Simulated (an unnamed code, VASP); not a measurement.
## One calculation of HfO2, two programs

```
CELL_PARAMETERS angstrom
5.05980 0.00000 0.00000
0.00000 10.01720 0.00000
0.00000 0.00000 5.33215
ATOMIC_POSITIONS crystal
Hf 0.74555 0.88465 0.96375
Hf 0.24555 0.61535 0.03625
Hf 0.25445 0.38465 0.53625
Hf 0.75445 0.11535 0.46375
Hf 0.25445 0.11535 0.03625
Hf 0.75445 0.38465 0.96375
Hf 0.74555 0.61535 0.46375
Hf 0.24555 0.88465 0.53625
O 0.87093 0.79005 0.62582
O 0.37093 0.70995 0.37418
O 0.12907 0.29005 0.87418
O 0.62907 0.20995 0.12582
O 0.12907 0.20995 0.37418
O 0.62907 0.29005 0.62582
O 0.87093 0.70995 0.12582
O 0.37093 0.79005 0.87418
O 0.50263 0.97668 0.26218
O 0.00263 0.52332 0.73782
O 0.49737 0.47668 0.23782
O 0.99737 0.02332 0.76218
O 0.49737 0.02332 0.73782
O 0.99737 0.47668 0.26218
O 0.50263 0.52332 0.76218
O 0.00263 0.97668 0.23782
```

Change from the starting cell: z stretched by +2 %, ions relaxed.

Alike in both runs: functional PBE; k mesh 5 × 3 × 5; occupations fermi-dirac, width 0.02 eV; no spin polarisation.

The unnamed code relaxed the structure, and its values are those at the end. VASP's run is a single point on that final structure, the one shown.

|  | VASP | unnamed code |
| --- | --- | --- |
| version | VASP 6.6.1 | unnamed code |
| potentials or method | VASP PAW PBE potentials, release 64 (Hf_pv, O) | plane-wave PAW, scalar-relativistic |
| plane-wave cutoff (eV) | 520 | 420 |
| valence electrons in the cell | 176 | 304 |

```tsv
	VASP	unnamed code	unnamed code less VASP
gap on the k mesh at the Fermi level (eV)	4.23	4.27	+0.044
pressure (GPa)	-2.5	0.7	+3.21
rms of the force components (eV/Å)	0.023	0.000	-0.0224
```

VASP's potentials hold 176 valence electrons a cell and the unnamed code's 304, so a difference there can come from the potentials and not from the codes. The unnamed code's warnings: stress scf threshold loose.

Spin-orbit coupling is off throughout.

Time and hardware:

- unnamed code: 28 s of wall time on 4 threads of an AMD EPYC 9R45 (Zen 5), started by `dft run input.yaml --threads 4 --pin off --max-ram 8192MiB --backend cpu --events-out ev --progress --plain --runs-dir out`.

Each time is that of a single run on a host shared with other jobs, which can slow it. The unnamed code's time covers its whole relaxation, of 5 steps. The unnamed code was a development build. These times show the scale of the cost.
